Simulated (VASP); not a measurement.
# PtS2 in VASP: notebook

Runs on PtS2. Level: PBE+D3(BJ). Tasks: single point.

Program: VASP 6.6.1. These are calculated values, not measurements. Logs are shortened: lines on timing, memory, paths and dates and some standing lists are left out, and cuts for length are marked.

## 1. The cell of the first run

The cell holds a slab with vacuum, 3 atoms: a = 3.400 Å, b = 3.400 Å, c = 32.000 Å, α = 90.00°, β = 90.00°, γ = 120.00°.

## 2. Single point, PBE+D3(BJ)

The input, INCAR:

```
SYSTEM = PtS2
PREC     = Accurate       ! precision mode
ENCUT    = 400            ! plane-wave cutoff, eV
EDIFF    = 1E-6           ! SCF threshold, eV
ISMEAR   = 0              ! smearing method
SIGMA    = 0.02           ! smearing width, eV
LREAL    = .FALSE.        ! projectors in reciprocal space
LASPH    = .TRUE.         ! aspherical terms in the spheres
NELM     = 120            ! most SCF steps
ALGO     = Normal         ! electronic algorithm
ISIF     = 2              ! what is computed and relaxed
LWAVE    = .FALSE.        ! write WAVECAR
LCHARG   = .TRUE.         ! write CHGCAR
LDIPOL   = .TRUE.       
IDIPOL   = 3            
DIPOL    = 0.5 0.5 0.500
GGA      = PE             ! functional
IVDW     = 12             ! dispersion correction
LELF     = .TRUE.         ! ELF
LVHAR    = .TRUE.       
LVACPOTAV= .TRUE.       
NBANDS   = 18             ! bands
GGA_COMPAT= .FALSE.      
NELMDL   = -8
```

The input, KPOINTS:

```
Automatic mesh
0
G
  9 9 1
  0 0 0
```

The input, POSCAR:

```
PtS2
1.0
    3.4000000000      0.0000000000      0.0000000000
   -1.7000000000      2.9444863729      0.0000000000
    0.0000000000      0.0000000000     32.0000000000
Pt S
1 2
Direct
    0.0000000000      0.0000000000      0.5000000000
    0.3333333333      0.6666666667      0.5377968750
    0.6666666667      0.3333333333      0.4622031250
```

Potentials or basis: VASP PAW PBE potentials, release 64 (Pt, S).

Launch:

```console
cat potpaw_PBE.64/Pt/POTCAR potpaw_PBE.64/S/POTCAR > POTCAR
mpirun -np 1 vasp_std > vasp.out
```

OUTCAR:

```text
SYSTEM = PtS2
   PREC = Accurate
   ENCUT = 400
   EDIFF = 1E-6
   ISMEAR = 0
   LREAL = .FALSE.
   LASPH = .TRUE.
   NELM = 120
   ISIF = 2
   GGA = PE
   IVDW = 12
   NELMDL = -8
 IVDW          = 12

 ion  position               nearest neighbor table
   1  0.000  0.000  0.500-   2 2.31   3 2.31   3 2.31   2 2.31   3 2.31   2 2.31
   2  0.333  0.667  0.538-   1 2.31   1 2.31   1 2.31
   3  0.667  0.333  0.462-   1 2.31   1 2.31   1 2.31

  LATTYP: Found a hexagonal cell.
 ALAT       =     3.4000000000
 C/A-ratio  =     9.4117647059

  Lattice vectors:

 A1 = (   3.4000000000,   0.0000000000,   0.0000000000)
 A2 = (  -1.7000000000,   2.9444863729,   0.0000000000)
 A3 = (   0.0000000000,   0.0000000000,  32.0000000000)

Analysis of symmetry for initial positions (statically):
=====================================================================
 Subroutine PRICEL returns:
 Original cell was already a primitive cell.

 Routine SETGRP: Setting up the symmetry group for a
 hexagonal supercell.

 Subroutine GETGRP returns: Found 12 space group operations
 (whereof 12 operations were pure point group operations)
 out of a pool of 24 trial point group operations.

The static configuration has the point symmetry D_3d.

Analysis of symmetry for dynamics (positions and initial velocities):
=====================================================================
 Subroutine PRICEL returns:
 Original cell was already a primitive cell.

 Routine SETGRP: Setting up the symmetry group for a
 hexagonal supercell.

 Subroutine GETGRP returns: Found 12 space group operations
 (whereof 12 operations were pure point group operations)
 out of a pool of 24 trial point group operations.

The dynamic configuration has the point symmetry D_3d.

 Subroutine INISYM returns: Found 12 space group operations
 (whereof 12 operations are pure point group operations),
 and found     1 'primitive' translations

----------------------------------------------------------------------------------------

                                     Primitive cell

  volume of cell :     320.3601

  direct lattice vectors                    reciprocal lattice vectors
     3.400000000  0.000000000  0.000000000     0.294117647  0.169808903  0.000000000
    -1.700000000  2.944486373  0.000000000     0.000000000  0.339617805  0.000000000
     0.000000000  0.000000000 32.000000000     0.000000000  0.000000000  0.031250000

  length of vectors
     3.400000000  3.400000000 32.000000000     0.339617805  0.339617805  0.031250000

  position of ions in fractional coordinates (direct lattice)
     0.000000000  0.000000000  0.500000000
     0.333333333  0.666666667  0.537796875
     0.666666667  0.333333333  0.462203125

  ion indices of the primitive-cell ions
   primitive index   ion index
                 1           1
                 2           2
                 3           3

----------------------------------------------------------------------------------------

 KPOINTS: Automatic mesh

Automatic generation of k-mesh.
 Grid dimensions read from file:
 generate k-points for:    9    9    1

 Generating k-lattice:

  Cartesian coordinates                     Fractional coordinates (reciprocal lattice)
     0.032679739  0.018867656  0.000000000     0.111111111  0.000000000  0.000000000
     0.000000000  0.037735312  0.000000000     0.000000000  0.111111111  0.000000000
     0.000000000  0.000000000  0.031250000     0.000000000  0.000000000  1.000000000

  Length of vectors
     0.037735312  0.037735312  0.031250000

  Shift w.r.t. Gamma in fractional coordinates (k-lattice)
     0.000000000  0.000000000  0.000000000

 Subroutine IBZKPT returns following result:
 ===========================================

 Found     12 irreducible k-points:

 Following reciprocal coordinates:
            Coordinates               Weight
  0.000000  0.000000  0.000000      1.000000
  0.111111 -0.000000  0.000000      6.000000
  0.222222  0.000000  0.000000      6.000000
  0.333333  0.000000  0.000000      6.000000
  0.444444  0.000000  0.000000      6.000000
  0.111111  0.111111  0.000000      6.000000
  0.222222  0.111111  0.000000     12.000000
  0.333333  0.111111  0.000000     12.000000
  0.444444  0.111111  0.000000      6.000000
  0.222222  0.222222  0.000000      6.000000
  0.333333  0.222222  0.000000     12.000000
  0.333333  0.333333  0.000000      2.000000
   k-points           NKPTS =     12   k-points in BZ     NKDIM =     12   number of bands    NBANDS=     18
   number of dos      NEDOS =    301   number of ions     NIONS =      3
   total plane-waves  NPLWV = 120960
   dimension x,y,z NGX =    24 NGY =   24 NGZ =  210
   dimension x,y,z NGXF=    48 NGYF=   48 NGZF=  420
   ions per type =               1   2
   NGX,Y,Z   is equivalent  to a cutoff of  11.74, 11.74, 10.91 a.u.
   NGXF,Y,Z  is equivalent  to a cutoff of  23.47, 23.47, 21.82 a.u.
 SYSTEM =  PtS2
   PREC   = accura    normal or accurate (medium, high low for compatibility)
   ISTART =      0    job   : 0-new  1-cont  2-samecut
   ICHARG =      2    charge: 1-file 2-atom 10-const
   ISPIN  =      1    spin polarized calculation?
   LNONCOLLINEAR =      F non collinear calculations
   LSORBIT =      F    spin-orbit coupling
   LASPH  =      T    aspherical Exc in radial PAW
   ENCUT  =  400.0 eV  29.40 Ry    5.42 a.u.   5.54  5.54 52.18*2*pi/ulx,y,z
   NELM   =    120;   NELMIN=  2; NELMDL= -8     # of ELM steps
   EDIFF  = 0.1E-05   stopping-criterion for ELM
   LREAL  =      F    real-space projection
   EDIFFG = 0.1E-04   stopping-criterion for IOM
   NSW    =      0    number of steps for IOM
   IBRION =     -1    ionic relax: 0-MD 1-quasi-New 2-CG
   NFREE  =      0    steps in history (QN), initial steepest desc. (CG)
   ISIF   =      2    stress and relaxation
   ISYM   =      2    0-nonsym 1-usesym 2-fastsym
   POTIM  = 0.5000    time-step for ionic-motion
   TEBEG  =    0.0;   TEEND  =   0.0 temperature during run
   PSTRESS=    0.0 pullay stress
   NELECT =      22.0000    total number of electrons
   NUPDOWN=      -1.0000    fix difference up-down
   EMIN   =  10.00;   EMAX   =-10.00  energy-range for DOS
   EFERMI =   0.00;   METHOD = LEGACY
   ISMEAR =     0;   SIGMA  =   0.02  broadening in eV -4-tet -1-fermi 0-gaus
   EFERMI_NEDOS =   21; number of points for ismear=-14 and -15
   IALGO  =     38    algorithm
   IMIX   =      4    mixing-type and parameters
     AMIX     =   0.40;   BMIX     =  1.00
     AMIX_MAG =   1.60;   BMIX_MAG =  1.00
  volume/ion in A,a.u.               =     106.79       720.63
  Fermi-wavevector in a.u.,A,eV,Ry     =   0.670403  1.266879  6.115013  0.449441
  Thomas-Fermi vector in A             =   1.745911
   LORBIT       =      0    0 simple, 1 ext, 2 COOP (PROOUT), +10 PAW based schemes
   GGA     = PE    functional components
   LHFCALC =     F    Hartree Fock is set to
   AEXX    =    0.0000 exact exchange contribution
   IVDW    =    12    specifies the selected vdW correction
   LEPSILON=     F    determine dielectric tensor
   LRPA    =     F    only Hartree local field effects (RPA)
 non-spin polarized calculation
 Gauss-broadening in eV      SIGMA  =   0.02
  energy-cutoff  :      400.00
  volume of cell :      320.36
 maximum number of plane-waves:      5901
 NGX is ok and might be reduce to    24
   NGX = 11   NGY = 11   NGZ =105

 dipolmoment           0.000000      0.000000      0.000000 electrons x Angstroem

 number of electron      22.0000001 magnetization

 dipolmoment           0.000000      0.000000     -0.000000 electrons x Angstroem

 Free energy of the ion-electron system (eV)
  ---------------------------------------------------
  ext. energy  EPLUGINS =         0.00000000
  ---------------------------------------------------
  free energy    TOTEN  =       -15.06487111 eV

  energy without entropy =      -15.06487111  energy(sigma->0) =      -15.06487111

 E-fermi :  -4.0580     XC(G=0):  -2.1284

 val. band max:       -4.1838545336   @ k =   0.1111  -0.0000   0.0000
 cond. band min:      -2.1518050408   @ k =   0.2222   0.2222   0.0000
 fundamental gap:      2.0320494928
 Fermi energy:        -4.0579537152

 k-point     1 :       0.0000    0.0000    0.0000
  band No.  band energies     occupation
      1     -19.1122      2.00000
      2     -16.4043      2.00000
      3     -10.5222      2.00000
      4     -10.5222      2.00000
      5     -10.2164      2.00000
      6      -7.5782      2.00000
[... 10 lines left out ...]
     17       2.1162      0.00000
     18       2.4359      0.00000

 k-point     2 :       0.1111   -0.0000    0.0000
  band No.  band energies     occupation
      1     -18.9255      2.00000
      2     -16.4543      2.00000
      3     -10.5131      2.00000
      4     -10.4088      2.00000
      5     -10.0502      2.00000
      6      -7.8436      2.00000
[... 10 lines left out ...]
     17       2.5075      0.00000
     18       2.8663      0.00000

 k-point     3 :       0.2222    0.0000    0.0000
  band No.  band energies     occupation
      1     -18.4056      2.00000
      2     -16.5780      2.00000
      3     -10.4406      2.00000
      4     -10.1431      2.00000
      5      -9.5925      2.00000
      6      -8.6555      2.00000
[... 10 lines left out ...]
     17       2.9729      0.00000
     18       3.1891      0.00000

 k-point     4 :       0.3333    0.0000    0.0000
  band No.  band energies     occupation
      1     -17.7122      2.00000
      2     -16.6877      2.00000
      3     -10.6052      2.00000
      4      -9.9364      2.00000
      5      -9.4645      2.00000
      6      -8.8262      2.00000
[... 123 lines left out ...]
      4     -10.1633      2.00000
      5      -9.1684      2.00000
      6      -8.5919      2.00000
[... 10 lines left out ...]
     17       4.6768      0.00000
     18       4.7787      0.00000

 k-point    11 :       0.3333    0.2222    0.0000
  band No.  band energies     occupation
      1     -16.9425      2.00000
      2     -16.7289      2.00000
      3     -10.7724      2.00000
      4     -10.1160      2.00000
      5      -9.3013      2.00000
      6      -8.2508      2.00000
[... 10 lines left out ...]
     17       5.4008      0.00000
     18       5.8293      0.00000

 k-point    12 :       0.3333    0.3333    0.0000
  band No.  band energies     occupation
      1     -16.7591      2.00000
      2     -16.7591      2.00000
      3     -10.1825      2.00000
      4     -10.1654      2.00000
      5     -10.1654      2.00000
      6      -8.0307      2.00000
[... 10 lines left out ...]
     17       5.4326      0.00000
     18       5.7757      0.00000

------------------------ aborting loop because EDIFF is reached ----------------------------------------

 Edisp (eV)   -0.90589

 E8    (eV) :    -0.3897

  FORCE on cell =-STRESS in cart. coord.  units (eV):
  Direction    XX          YY          ZZ          XY          YZ          ZX
  --------------------------------------------------------------------------------------
  -------------------------------------------------------------------------------------
  Total       6.78451     6.78451     4.17821    -0.00000     0.00000     0.00000
  in kB      33.93053    33.93053    20.89596    -0.00000     0.00000     0.00000
  external pressure =       29.59 kB  Pullay stress =        0.00 kB

 VOLUME and BASIS-vectors are now :
 -----------------------------------------------------------------------------
  energy-cutoff  :      400.00
  volume of cell :      320.36
      direct lattice vectors                 reciprocal lattice vectors
     3.400000000  0.000000000  0.000000000     0.294117647  0.169808903  0.000000000
    -1.700000000  2.944486373  0.000000000     0.000000000  0.339617805  0.000000000
     0.000000000  0.000000000 32.000000000     0.000000000  0.000000000  0.031250000

 POSITION                                       TOTAL-FORCE (eV/Angst)
 -----------------------------------------------------------------------------------
      0.00000      0.00000     16.00000        -0.000000      0.000000     -0.000000
     -0.00000      1.96299     17.20950        -0.000000      0.000000      1.742338
      1.70000      0.98150     14.79050         0.000000      0.000000     -1.742338
 -----------------------------------------------------------------------------------
    total drift:                               -0.000000      0.000000     -0.000000

  FREE ENERGIE OF THE ION-ELECTRON SYSTEM (eV)
  ---------------------------------------------------
  free  energy   TOTEN  =       -15.9707628446 eV

  energy  without entropy=      -15.9707628446  energy(sigma->0) =      -15.97076284

 vacuum level on the upper side and lower side of the slab         2.096         2.096
```

Run time: 100 s. Hardware: 1 thread of Intel Xeon 8481C, shared host; peak memory 0.34 GiB.

Results:

```
Free energy                : -15.9708 eV
Largest force              : 1.742 eV/Å
Band gap on the k mesh     : 2.03 eV (least direct gap 2.10 eV)
Dispersion energy per atom : -0.302 eV
```

Forces in eV/Å, atoms in the order of the input:
```
Pt   0.000  0.000  0.000
S    0.000  0.000  1.742
S    0.000  0.000 -1.742
```

Caveat: spin-orbit coupling is left out, which moves the levels of the heavy elements.

## 3. Single point, PBE+D3(BJ)

This run uses another cell than the first one.

The input, INCAR:

```
PREC = Accurate
ENCUT = 400
EDIFF = 1E-6
ISMEAR = 0
SIGMA = 0.02
LREAL = False
LASPH = True
NELM = 120
ALGO = Normal
ISIF = 2
LWAVE = False
LCHARG = False
LDIPOL = True
IDIPOL = 3
DIPOL = 0.5 0.5 0.500
GGA = PE
IVDW = 12
NBANDS = 18
GGA_COMPAT = False
NELMDL = -8
```

The input, KPOINTS:

```
regular mesh
0
Gamma
  9 9 1
```

The input, POSCAR:

```
PtS2
1.0
    3.7540000000      0.0000000000      0.0000000000
   -1.8770000000      3.2510593658      0.0000000000
    0.0000000000      0.0000000000     32.0000000000
Pt S
1 2
Direct
    0.0000000000      0.0000000000      0.5000000000
    0.3333333333      0.6666666667      0.5377968750
    0.6666666667      0.3333333333      0.4622031250
```

Potentials or basis: VASP PAW PBE potentials, release 64 (Pt, S).

Launch:

```console
cat potpaw_PBE.64/Pt/POTCAR potpaw_PBE.64/S/POTCAR > POTCAR
mpirun -np 1 vasp_std > vasp.out
```

Run time: 94 s. Hardware: 1 thread of Intel Xeon (Emerald Rapids), shared host; peak memory 0.33 GiB.

Results (log left out):

| Quantity | Value |
| --- | --- |
| Free energy | -15.9423 eV |
| Largest force | 0.866 eV/Å |
| Band gap on the k mesh | 1.55 eV |
| Dispersion energy per atom | -0.245 eV |

Forces on the atoms (eV/Å):
```
Pt   0.000  0.000  0.000
S    0.000  0.000 -0.866
S    0.000  0.000  0.866
```

Levels at points of the mesh, in eV from the valence-band top:
```csv
k point,band 9,band 10,band 11,band 12,band 13,band 14
"(0.00, 0.00, 0.00)",-0.43,-0.37,-0.37,2.79,2.79,5.07
```

Caveat: spin-orbit coupling is left out, which moves the levels of the heavy elements.
